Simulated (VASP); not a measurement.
A run of VASP 6.6.1 is set up as follows.

File INCAR:

```
SYSTEM = YAgPt
PREC = Accurate
ENCUT = 520
EDIFF = 1E-6
ISMEAR = 0
SIGMA = 0.1
LREAL = .False.
LASPH = .True.
NELM = 80
ALGO = Normal
ISIF = 2
LWAVE = .False.
LCHARG = .False.
GGA = PS
NBANDS = 58
```

KPOINTS

```
regular mesh
0
Gamma
  2 2 4
  0 0 0
```

Contents of POSCAR:

```
YAgPt
1.0
    3.3388530000      5.7830630000      0.0000000000
   -3.3388530000      5.7830630000      0.0000000000
    0.0000000000      0.0000000000      3.6068850000
Y Ag Pt
3 3 3
Direct
    0.5940545840      0.4090491345      0.4994683778
    0.4091474399     -0.0069214915      0.4891738994
   -0.0014119578      0.5936992975      0.4909846031
    0.3327823256      0.3374471012     -0.0021087448
    0.6601782878      0.6647379374     -0.0023968050
    0.0022200255      0.0034563782      0.4952467295
    0.2513695147      0.7439542437      0.0044625764
    0.7479003852      0.0057329403     -0.0012376330
    0.0043185961      0.2487785948      0.0000870557
```

Potentials or basis: VASP PAW PBE potentials, release 64 (Y_sv, Ag, Pt).

Run with:

```console
$ cat potpaw_PBE.64/Y_sv/POTCAR potpaw_PBE.64/Ag/POTCAR potpaw_PBE.64/Pt/POTCAR > POTCAR
$ mpirun -np 1 vasp_std > vasp.out
```

(1) Predict the largest force.

(2) Predict the pressure.

(3) Estimate the band gap on the k mesh.

Results:

(1) 1.507 eV/Å.

(2) 53.1 GPa.

(3) zero (bands 48 and 49 overlap by 1.35 eV).

Caveat: the k points lie up to 0.54 Å⁻¹ apart, too coarse for converged energies and pressures of a metal; the PAW data sets were made with another functional, which shifts forces and pressure a little; spin-orbit coupling is left out, which moves the levels of the heavy elements.

Time and hardware: the PBEsol single point behind this (9 atoms in its input) took 1.7 min (wall time) on one MPI rank of AMD EPYC 7R43 (Zen 3). The host was shared with other jobs, which can slow a run.
